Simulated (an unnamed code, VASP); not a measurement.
## LiTaO2: VASP beside the unnamed code

```xyz
4
Lattice="3.6949 0.0000 0.0000 -1.8474 3.1998 0.0000 0.0000 0.0000 5.6983" Properties=species:S:1:pos:R:3 pbc="T T T"
Li    0.0000    0.0000    2.8491
Ta    0.0000    0.0000    0.0000
O     0.0000    2.1332    0.0000
O     1.8474    1.0666    0.0000
```

Alike in both runs: functional PBE; k mesh 12 × 12 × 8; occupations gaussian, width 0.1 eV; no spin polarisation.

The unnamed code relaxed the structure, and its values are those at the end. VASP's run is a single point on that final structure, the one shown.

|  | VASP | unnamed code |
| --- | --- | --- |
| version | VASP 6.6.1 | unnamed code |
| potentials or method | VASP PAW PBE potentials, release 64 (Li_sv, Ta_sv_GW, O) | scalar-relativistic, plane waves, PAW |
| plane-wave cutoff (eV) | 880 | 420 |
| valence electrons in the cell | 28 | 28 |

|  | VASP | unnamed code | unnamed code less VASP |
| --- | --- | --- | --- |
| gap on the k mesh at the Fermi level (eV) | none | none | - |
| pressure (GPa) | 0.0 | 0.0 | 0.00 |

A gap of «none» marks a metal or a gap that the smearing closes. With one functional, cell and mesh, what is left measures potentials, basis and numerics.

Spin-orbit coupling is off throughout.

Run times:

- unnamed code: 31 s of wall time on 1 thread of an Intel Xeon Platinum 8259CL (Skylake/Cascade Lake), started by `dft run input.yaml --threads 1 --pin off --max-ram 2560MiB --backend cpu --events-out ev --progress --plain --runs-dir out`.

Each time is that of a single run on a host shared with other jobs, which can slow it. The unnamed code's time covers its whole relaxation, of 3 steps. The unnamed code was a development build.
